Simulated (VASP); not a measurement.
CaF4: single point with PBE+D3(BJ)

The system is CaF4.

```xyz
5
Lattice="-2.6822 2.6822 2.6822 2.6822 -2.6822 2.6822 2.6822 2.6822 -2.6822" Properties=species:S:1:pos:R:3 pbc="T T T"
Ca    0.0000    0.0000    0.0000
F     1.3411    1.3411    1.3411
F    -1.3411    1.3411    1.3411
F     1.3411    1.3411   -1.3411
F     1.3411   -1.3411    1.3411
```

- Program: VASP 6.6.1
- Task: single point
- Functional: PBE
- Dispersion: D3(BJ)
- Potentials or basis: VASP PAW PBE potentials, release 64 (Ca_sv, F)
- Cutoff: 520 eV
- k mesh: 10 × 10 × 10
- Occupations: gaussian, width 0.2 eV
- Spin: collinear spin
- Starting moments: [0.0, 0.55, 0.55, 0.55, 0.55] μB

```json
{
 "Pressure": "0.0 GPa",
 "Band gap on the k mesh": "zero (filled and empty bands overlap)",
 "Net moment": "2.00 μB per cell",
 "Site moments": "Ca -0.01; F +0.46 μB",
 "Valence electrons inside the program's atomic spheres": "Ca 8.11; F 5.95",
 "Dispersion energy per atom": "-0.083 eV"
}
```

Levels at points of the mesh, in eV from the Fermi level:
Spin up:
```
           k point  band 16  band 17  band 18  band 19  band 20  band 21  band 22  band 23  band 24  band 25
(0.00, 0.00, 0.00)    -0.94    -0.94    -0.81    -0.61    -0.61     8.45     8.96     8.96    10.21    10.21
(0.50, 0.00, 0.00)    -1.55    -1.48    -1.42    -0.85    -0.80     9.52     9.81    10.39    10.42    11.31
(0.50, 0.50, 0.50)    -0.99    -0.99    -0.77    -0.77    -0.77     9.87     9.87    11.75    11.75    11.75
```
Spin down:
```csv
k point,band 16,band 17,band 18,band 19,band 20,band 21
"(0.00, 0.00, 0.00)",-0.03,-0.03,-0.03,0.52,0.52,8.65
"(0.50, 0.00, 0.00)",-0.77,-0.54,-0.37,0.18,0.20,9.60
"(0.50, 0.50, 0.50)",-0.12,-0.12,0.35,0.35,0.35,10.02
```

It took 3.1 min on 1 thread of Intel Xeon 8481C, on a shared host, peak memory 0.35 GiB.
